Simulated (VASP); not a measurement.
W, 1 atom in the cell. It takes space group R-3m (No. 166, trigonal). Conventional cell: a = 3.015 Å, b = 3.015 Å, c = 5.841 Å, α = 90.00°, β = 90.00°, γ = 120.00°. W (site symmetry -3m) has 12 W at 2.61 to 3.02 Å within 3.4 Å. 

| Item | Value |
| --- | --- |
| Program | VASP 6.6.1 |
| Task | single point |
| Functional | PBEsol |
| Potentials or basis | VASP PAW PBE potentials, release 64 (W_sv) |
| Cutoff | 500 eV |
| k mesh | 9 × 9 × 9 |
| Occupations | gaussian, width 0.1 eV |
| Spin | no spin polarisation |
| Dipole correction | no |
| Further INCAR settings | ALGO = Normal; EDIFF = 1e-06; NBANDS = 13 |

Potentials or basis: VASP PAW PBE potentials, release 64 (W_sv).

Run with:

```console
$ cat potpaw_PBE.64/W_sv/POTCAR > POTCAR
$ mpirun -np 1 vasp_std > vasp.out
```

Hardware: 1 thread of Intel Xeon 8259CL, on a shared host.

Task: How long does it take, and how much memory?

Result: Run time: 13 s on 1 thread of Intel Xeon 8259CL, on a shared host, peak memory 0.14 GiB. Counts: scf iterations 11, k points 85.
